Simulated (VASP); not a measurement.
# CSO in VASP: notebook

Runs on CSO. Level: LDA. Tasks: single point.

Program: VASP 6.6.1. These are calculated values, not measurements. Logs are shortened: lines on timing, memory, paths and dates and some standing lists are left out, and cuts for length are marked.

## (1) The cell of the first run

The cell holds a disordered packing, 30 atoms: a = 9.073 Å, b = 9.073 Å, c = 9.073 Å, α = 90.00°, β = 90.00°, γ = 90.00°.

## (2) Single point, LDA

Contents of INCAR:

```
SYSTEM = CSO
PREC     = Accurate       ! precision mode
ENCUT    = 1000           ! plane-wave cutoff, eV
EDIFF    = 1E-6           ! SCF threshold, eV
ISMEAR   = -1             ! smearing method
SIGMA    = 0.02           ! smearing width, eV
LREAL    = Auto         
LASPH    = .TRUE.         ! aspherical terms in the spheres
NELM     = 120            ! most SCF steps
ALGO     = Normal         ! electronic algorithm
ISIF     = 2              ! what is computed and relaxed
LWAVE    = .FALSE.        ! write WAVECAR
LCHARG   = .FALSE.        ! write CHGCAR
GGA      = CA             ! functional
NBANDS   = 101            ! bands
GGA_COMPAT= .FALSE.
```

Contents of KPOINTS:

```
regular mesh
0
G
  1 1 1
  0 0 0
```

Contents of POSCAR:

```
CSO
1.0
    9.0734730000      0.0000000000      0.0000000000
    0.0000000000      9.0734730000      0.0000000000
    0.0000000000      0.0000000000      9.0734730000
O C S
10 10 10
Direct
    0.4021607831      0.8923790989      0.9180951361
    0.0737529846      0.4429248287      0.0772118773
    0.6056456471      0.3596236485      0.8737834177
    0.8774021011      0.8566606388      0.2128256069
    0.2853806390      0.2277557247      0.9000982564
    0.3746634973      0.3318173269      0.2337509829
    0.9532129172      0.8954433897      0.7870130184
    1.1099732596      0.5555243503      0.7715537880
    0.3856476112      0.9569552811      0.3506820902
    0.8123446455      0.1280568388      0.4026937470
    0.4089030637      0.8244684057      0.8100395677
    0.1423331948      0.5470690426      0.1055729153
    0.6123915354      0.2535809839      0.8022839882
    0.8819666438      0.7657105671      0.3025959247
    0.2130253673      0.1596169595      0.9807098574
    0.4466093469      0.3771536477      0.3291270207
    0.8736185810      0.8016317827      0.8218017350
    1.0401042528      0.4600662343      0.7232937513
    0.2757885727      0.9755761490      0.4136523734
    0.7873209561      0.1815898065      0.2889450139
    0.4193484677      0.7329864199      0.6652605024
    0.2326933087      0.6884388251      0.1417707694
    0.6254774377      0.1132323993      0.7050231815
    0.8873948045      0.6418200959      0.4213065031
    0.1144832090      0.0670430731      1.0861775794
    0.5426188287      0.4386927987      0.4574896330
    0.7655403580      0.6756916407      0.8655981277
    0.9458276102      0.3324386021      0.6574838073
    0.1287769244      0.9995719374      0.4984418517
    0.7534672508      0.2544741024      0.1376692758
```

Potentials or basis: VASP PAW LDA potentials, release 64 (O_h, C_h, S).

Launch:

```
> cat potpaw_LDA.64/O_h/POTCAR potpaw_LDA.64/C_h/POTCAR potpaw_LDA.64/S/POTCAR > POTCAR
> mpirun -np 1 vasp_gam > vasp.out
```

OUTCAR:

```text
SYSTEM = CSO
   PREC = Accurate
   ENCUT = 1000
   EDIFF = 1E-6
   ISMEAR = -1
   LREAL = Auto
   LASPH = .TRUE.
   NELM = 120
   ISIF = 2
   GGA = CA

 ion  position               nearest neighbor table
   1  0.402  0.892  0.918-  11 1.16
   2  0.074  0.443  0.077-  12 1.16
   3  0.606  0.360  0.874-  13 1.16
   4  0.877  0.857  0.213-  14 1.16
   5  0.285  0.228  0.900-  15 1.16
   6  0.375  0.332  0.234-  16 1.16
   7  0.953  0.895  0.787-  17 1.16
   8  0.110  0.556  0.772-  18 1.16
   9  0.386  0.957  0.351-  19 1.16
  10  0.812  0.128  0.403-  20 1.16
  11  0.409  0.824  0.810-   1 1.16  21 1.56
  12  0.142  0.547  0.106-   2 1.16  22 1.56
  13  0.612  0.254  0.802-   3 1.16  23 1.55
  14  0.882  0.766  0.303-   4 1.16  24 1.56
  15  0.213  0.160  0.981-   5 1.16  25 1.56
  16  0.447  0.377  0.329-   6 1.16  26 1.56
  17  0.874  0.802  0.822-   7 1.16  27 1.56
  18  0.040  0.460  0.723-   8 1.16  28 1.56
  19  0.276  0.976  0.414-   9 1.16  29 1.56
  20  0.787  0.182  0.289-  10 1.16  30 1.55
  21  0.419  0.733  0.665-  11 1.56
  22  0.233  0.688  0.142-  12 1.56
  23  0.625  0.113  0.705-  13 1.55
  24  0.887  0.642  0.421-  14 1.56
  25  0.114  0.067  0.086-  15 1.56
  26  0.543  0.439  0.457-  16 1.56
  27  0.766  0.676  0.866-  17 1.56
  28  0.946  0.332  0.657-  18 1.56
  29  0.129  1.000  0.498-  19 1.56
  30  0.753  0.254  0.138-  20 1.55

  LATTYP: Found a simple cubic cell.
 ALAT       =     9.0734730000

  Lattice vectors:

 A1 = (   9.0734730000,   0.0000000000,   0.0000000000)
 A2 = (   0.0000000000,   9.0734730000,   0.0000000000)
 A3 = (   0.0000000000,   0.0000000000,   9.0734730000)

Analysis of symmetry for initial positions (statically):
=====================================================================
 Subroutine PRICEL returns:
 Original cell was already a primitive cell.

 Routine SETGRP: Setting up the symmetry group for a
 simple cubic supercell.

 Subroutine GETGRP returns: Found  1 space group operations
 (whereof  1 operations were pure point group operations)
 out of a pool of 48 trial point group operations.

The static configuration has the point symmetry C_1 .

Analysis of symmetry for dynamics (positions and initial velocities):
=====================================================================
 Subroutine PRICEL returns:
 Original cell was already a primitive cell.

 Routine SETGRP: Setting up the symmetry group for a
 simple cubic supercell.

 Subroutine GETGRP returns: Found  1 space group operations
 (whereof  1 operations were pure point group operations)
 out of a pool of 48 trial point group operations.

The dynamic configuration has the point symmetry C_1 .

 Subroutine INISYM returns: Found  1 space group operations
 (whereof  1 operations are pure point group operations),
 and found     1 'primitive' translations

----------------------------------------------------------------------------------------

                                     Primitive cell

  volume of cell :     747.0001

  direct lattice vectors                    reciprocal lattice vectors
     9.073473000  0.000000000  0.000000000     0.110211382  0.000000000  0.000000000
     0.000000000  9.073473000  0.000000000     0.000000000  0.110211382  0.000000000
     0.000000000  0.000000000  9.073473000     0.000000000  0.000000000  0.110211382

  length of vectors
     9.073473000  9.073473000  9.073473000     0.110211382  0.110211382  0.110211382

  position of ions in fractional coordinates (direct lattice)
     0.402160783  0.892379099  0.918095136
     0.073752985  0.442924829  0.077211877
     0.605645647  0.359623648  0.873783418
     0.877402101  0.856660639  0.212825607
     0.285380639  0.227755725  0.900098256
     0.374663497  0.331817327  0.233750983
[... 22 lines left out ...]
     0.128776924  0.999571937  0.498441852
     0.753467251  0.254474102  0.137669276

  ion indices of the primitive-cell ions
   primitive index   ion index
                 1           1
                 2           2
                 3           3
                 4           4
                 5           5
                 6           6
[... 22 lines left out ...]
                29          29
                30          30

----------------------------------------------------------------------------------------

 KPOINTS: regular mesh

Automatic generation of k-mesh.
 Grid dimensions read from file:
 generate k-points for:    1    1    1

 Generating k-lattice:

  Cartesian coordinates                     Fractional coordinates (reciprocal lattice)
     0.110211382  0.000000000  0.000000000     1.000000000  0.000000000  0.000000000
     0.000000000  0.110211382  0.000000000     0.000000000  1.000000000  0.000000000
     0.000000000  0.000000000  0.110211382     0.000000000  0.000000000  1.000000000

  Length of vectors
     0.110211382  0.110211382  0.110211382

  Shift w.r.t. Gamma in fractional coordinates (k-lattice)
     0.000000000  0.000000000  0.000000000

 Subroutine IBZKPT returns following result:
 ===========================================

 Found      1 irreducible k-points:

 Following reciprocal coordinates:
            Coordinates               Weight
  0.000000  0.000000  0.000000      1.000000
   k-points           NKPTS =      1   k-points in BZ     NKDIM =      1   number of bands    NBANDS=    101
   number of dos      NEDOS =    301   number of ions     NIONS =     30
   total plane-waves  NPLWV = 884736
   dimension x,y,z NGX =    96 NGY =   96 NGZ =   96
   dimension x,y,z NGXF=   192 NGYF=  192 NGZF=  192
   ions per type =              10  10  10
   NGX,Y,Z   is equivalent  to a cutoff of  17.59, 17.59, 17.59 a.u.
   NGXF,Y,Z  is equivalent  to a cutoff of  35.18, 35.18, 35.18 a.u.
 SYSTEM =  CSO
   PREC   = accura    normal or accurate (medium, high low for compatibility)
   ISTART =      0    job   : 0-new  1-cont  2-samecut
   ICHARG =      2    charge: 1-file 2-atom 10-const
   ISPIN  =      1    spin polarized calculation?
   LNONCOLLINEAR =      F non collinear calculations
   LSORBIT =      F    spin-orbit coupling
   LASPH  =      T    aspherical Exc in radial PAW
   ENCUT  = 1000.0 eV  73.50 Ry    8.57 a.u.  23.40 23.40 23.40*2*pi/ulx,y,z
   NELM   =    120;   NELMIN=  2; NELMDL= -5     # of ELM steps
   EDIFF  = 0.1E-05   stopping-criterion for ELM
   LREAL  =      T    real-space projection
   EDIFFG = 0.1E-04   stopping-criterion for IOM
   NSW    =      0    number of steps for IOM
   IBRION =     -1    ionic relax: 0-MD 1-quasi-New 2-CG
   NFREE  =      0    steps in history (QN), initial steepest desc. (CG)
   ISIF   =      2    stress and relaxation
   ISYM   =      2    0-nonsym 1-usesym 2-fastsym
   POTIM  = 0.5000    time-step for ionic-motion
   TEBEG  =    0.0;   TEEND  =   0.0 temperature during run
   PSTRESS=    0.0 pullay stress
   NELECT =     160.0000    total number of electrons
   NUPDOWN=      -1.0000    fix difference up-down
   EMIN   =  10.00;   EMAX   =-10.00  energy-range for DOS
   EFERMI =   0.00;   METHOD = LEGACY
   ISMEAR =    -1;   SIGMA  =   0.02  broadening in eV -4-tet -1-fermi 0-gaus
   EFERMI_NEDOS =   21; number of points for ismear=-14 and -15
   IALGO  =     38    algorithm
   IMIX   =      4    mixing-type and parameters
     AMIX     =   0.40;   BMIX     =  1.00
     AMIX_MAG =   1.60;   BMIX_MAG =  1.00
  volume/ion in A,a.u.               =      24.90       168.03
  Fermi-wavevector in a.u.,A,eV,Ry     =   0.979508  1.851002 13.053915  0.959436
  Thomas-Fermi vector in A             =   2.110366
   LORBIT       =      0    0 simple, 1 ext, 2 COOP (PROOUT), +10 PAW based schemes
   GGA     = CA    functional components
   LHFCALC =     F    Hartree Fock is set to
   AEXX    =    0.0000 exact exchange contribution
   IVDW    =     0    specifies the selected vdW correction
   LEPSILON=     F    determine dielectric tensor
   LRPA    =     F    only Hartree local field effects (RPA)
 non-spin polarized calculation
  energy-cutoff  :     1000.00
  volume of cell :      747.00
 maximum number of plane-waves:     26858
 NGX is ok and might be reduce to    96
   NGX = 47   NGY = 47   NGZ = 47

 number of electron     160.0000002 magnetization

 Free energy of the ion-electron system (eV)
  ---------------------------------------------------
  ext. energy  EPLUGINS =         0.00000000
  ---------------------------------------------------
  free energy    TOTEN  =      -215.41184386 eV

  energy without entropy =     -215.41184386  energy(sigma->0) =     -215.41184386

 E-fermi :  -1.6777     XC(G=0):  -7.2110

 val. band max:       -2.1920114424   @ k =   0.0000   0.0000   0.0000
 cond. band min:       2.1778240684   @ k =   0.0000   0.0000   0.0000
 fundamental gap:      4.3698355107
 Fermi energy:        -1.6777230218

 k-point     1 :       0.0000    0.0000    0.0000
  band No.  band energies     occupation
      1     -23.7857      2.00000
      2     -23.7733      2.00000
      3     -23.7611      2.00000
      4     -23.7500      2.00000
      5     -23.6424      2.00000
      6     -23.6283      2.00000
[... 84 lines left out ...]
     91       2.7551      0.00000
     92       2.7810      0.00000
 [bands above 92 left out]

------------------------ aborting loop because EDIFF is reached ----------------------------------------

  FORCE on cell =-STRESS in cart. coord.  units (eV):
  Direction    XX          YY          ZZ          XY          YZ          ZX
  --------------------------------------------------------------------------------------
  -------------------------------------------------------------------------------------
  Total       -2.4073696     -3.8379913     -3.2586585     -0.4577220     -0.2824446     -0.2335810
  in kB       -5.1633635     -8.2317830     -6.9892212     -0.9817292     -0.6057916     -0.5009881
  external PRESSURE =      -6.7947892 kB  Pullay stress =       0.0000000 kB

 VOLUME and BASIS-vectors are now :
 -----------------------------------------------------------------------------
  energy-cutoff  :     1000.00
  volume of cell :      747.00
      direct lattice vectors                 reciprocal lattice vectors
     9.073473000  0.000000000  0.000000000     0.110211382  0.000000000  0.000000000
     0.000000000  9.073473000  0.000000000     0.000000000  0.110211382  0.000000000
     0.000000000  0.000000000  9.073473000     0.000000000  0.000000000  0.110211382

 POSITION                                       TOTAL-FORCE (eV/Angst)
 -----------------------------------------------------------------------------------
      3.64900      8.09698      8.33031        -0.009395      0.102365      0.141872
      0.66920      4.01887      0.70058        -0.106501     -0.153875     -0.040786
      5.49531      3.26304      7.92825        -0.022739      0.122020      0.025953
      7.96108      7.77289      1.93107        -0.007536      0.134588     -0.136003
      2.58939      2.06654      8.16702         0.117727      0.100017     -0.104241
      3.39950      3.01074      2.12093        -0.106492     -0.071023     -0.130324
[... 22 lines left out ...]
      1.16845      9.06959      4.52260         0.261771     -0.048385     -0.156200
      6.83656      2.30896      1.24914         0.076877     -0.161447      0.397072
 -----------------------------------------------------------------------------------
    total drift:                               -0.005250      0.026693      0.022582

  FREE ENERGIE OF THE ION-ELECTRON SYSTEM (eV)
  ---------------------------------------------------
  free  energy   TOTEN  =      -215.4118438610 eV

  energy  without entropy=     -215.4118438610  energy(sigma->0) =     -215.41184386
```

Wall time 3.8 min (1 thread of Intel Xeon 6975P-C (Granite Rapids), shared host); peak memory 1 GiB.

Results:

| Item | Value |
| --- | --- |
| Free energy | -215.4118 eV |
| Pressure | -0.7 GPa |
| Largest force | 0.537 eV/Å |

Forces on the atoms (eV/Å):
```
O   -0.009  0.102  0.142
O   -0.107 -0.154 -0.041
O   -0.023  0.122  0.026
O   -0.008  0.135 -0.136
O    0.118  0.100 -0.104
O   -0.106 -0.071 -0.130
O    0.120  0.132 -0.050
O    0.119  0.158  0.064
O    0.163 -0.025 -0.097
O    0.031 -0.068  0.144
C    0.046 -0.256 -0.443
C    0.254  0.402  0.101
C    0.033 -0.375 -0.290
C    0.027 -0.380  0.365
C   -0.309 -0.292  0.328
C    0.273  0.192  0.375
C   -0.299 -0.353  0.100
C   -0.263 -0.385 -0.172
C   -0.435  0.071  0.247
C   -0.086  0.218 -0.440
S   -0.034  0.191  0.259
S   -0.179 -0.256 -0.068
S   -0.033  0.259  0.196
S   -0.012  0.239 -0.218
S    0.192  0.176 -0.197
S   -0.173 -0.112 -0.245
S    0.204  0.216 -0.070
S    0.157  0.224  0.115
S    0.262 -0.048 -0.156
S    0.077 -0.161  0.397
```

Caveat: the k points lie up to 0.69 Å⁻¹ apart.

## (3) Single point, LDA

Contents of INCAR:

```
SYSTEM = CSO
ALGO     = Normal         ! electronic algorithm
EDIFF    = 1E-6           ! SCF threshold, eV
ENCUT    = 1000           ! plane-wave cutoff, eV
GGA      = CA             ! functional
GGA_COMPAT= .FALSE.      
ISIF     = 2              ! what is computed and relaxed
ISMEAR   = -1             ! smearing method
LASPH    = .TRUE.         ! aspherical terms in the spheres
LCHARG   = .FALSE.        ! write CHGCAR
LREAL    = Auto         
LWAVE    = .FALSE.        ! write WAVECAR
NBANDS   = 101            ! bands
NELM     = 120            ! most SCF steps
PREC     = Accurate       ! precision mode
SIGMA    = 0.02           ! smearing width, eV
```

Contents of KPOINTS:

```
k-points
0
G
  1 1 1
  0 0 0
```

Contents of POSCAR:

```
CSO
1.0
    9.0734730000      0.0000000000      0.0000000000
    0.0000000000      9.0734730000      0.0000000000
    0.0000000000      0.0000000000      9.0734730000
O C S
10 10 10
Direct
    0.4171941659      0.9110954537      0.9375792489
    0.1198658992      0.4241154407      0.1646337626
    0.7255105074      0.3487969821      0.8672754082
    0.9271091676      0.8280511773      0.2708444716
    0.2976037952      0.1714668683      0.9129690472
    0.4691478114      0.4698311220      0.2707342602
    0.9223370147      0.7960017074      0.7424499968
    1.2095588977      0.5497784586      0.7571521952
    0.3395282049      0.8735133724      0.3491386374
    0.8409238667      0.1184772358      0.4698641854
    0.4315987935      0.8617097334      0.8165781724
    0.1766578244      0.5328940748      0.1224889301
    0.6615328001      0.2440851480      0.8133600001
    0.9368628749      0.7168258505      0.3372578504
    0.2014774277      0.1311846081      0.9861494050
    0.5025639025      0.4837838830      0.3898948065
    0.8323935058      0.7371378082      0.8059537952
    1.1332595578      0.4441739122      0.7406866147
    0.2467192000      0.9410839708      0.4141633529
    0.8064828098      0.1611841464      0.3512987805
    0.4237517431      0.7606018115      0.6724216846
    0.2589747057      0.6858013464      0.1004356325
    0.5718317562      0.1379736293      0.7226560326
    0.9430898180      0.5843958537      0.4469622602
    0.0853917789      0.0456936390      1.0885798635
    0.5584080098      0.4702058407      0.5612845269
    0.7148310245      0.6420143643      0.8853721172
    1.0595612066      0.2956310114      0.7273069529
    0.1202626602      1.0216925757      0.5107856716
    0.7781033789      0.1871389268      0.1825541334
```

Potentials or basis: VASP PAW LDA potentials, release 64 (O_h, C_h, S).

Launch:

```
> cat potpaw_LDA.64/O_h/POTCAR potpaw_LDA.64/C_h/POTCAR potpaw_LDA.64/S/POTCAR > POTCAR
> mpirun -np 1 vasp_gam > vasp.out
```

Run time: 7.5 min. Hardware: 1 thread of Intel Xeon 6975P-C (Granite Rapids), shared host; peak memory 1 GiB.

The run converged. Its results:

```
Free energy   : -213.0678 eV
Pressure      : -1.6 GPa
Largest force : 6.099 eV/Å
```

Forces in eV/Å, atoms in the order of the input:
```
O    0.802 -0.641 -2.380
O    0.383  0.837 -1.033
O   -1.471 -3.566 -0.921
O    0.140 -1.459  0.297
O    0.141  0.863 -0.240
O   -0.900  0.185 -2.859
O    2.385  1.889 -1.624
O   -1.826 -1.572 -0.368
O   -2.197  1.830  1.414
O   -0.934  1.214 -1.349
C   -1.233 -1.183  0.939
C    0.509  0.657  1.190
C    2.331  4.608  1.680
C   -0.247  1.171  0.413
C   -1.292 -2.123  1.763
C    1.989 -0.927  5.690
C   -2.221 -1.895  1.514
C    2.877  2.944  0.679
C    0.197 -0.524  0.417
C    0.612 -1.331  0.122
S    0.490  1.942  1.603
S   -1.044 -1.603 -0.314
S   -0.720 -1.509 -0.825
S    0.036  0.289 -0.730
S    1.368  1.280 -1.359
S   -0.944  0.552 -2.986
S   -0.010  0.426  0.182
S   -1.480 -1.345 -0.428
S    2.389 -1.401 -1.816
S   -0.131  0.394  1.328
```

Stress tensor (GPa, compression positive):
```
-0.74  0.25  0.40
 0.25 -1.44 -0.39
 0.40 -0.39 -2.61
```

Levels at points of the mesh, in eV from the Fermi level:
```csv
k point,band 77,band 78,band 79,band 80,band 81,band 82,band 83,band 84
"(0.00, 0.00, 0.00)",-0.91,-0.83,-0.61,-0.52,3.08,3.21,3.42,3.43
```

Caveat: the k points lie up to 0.69 Å⁻¹ apart.
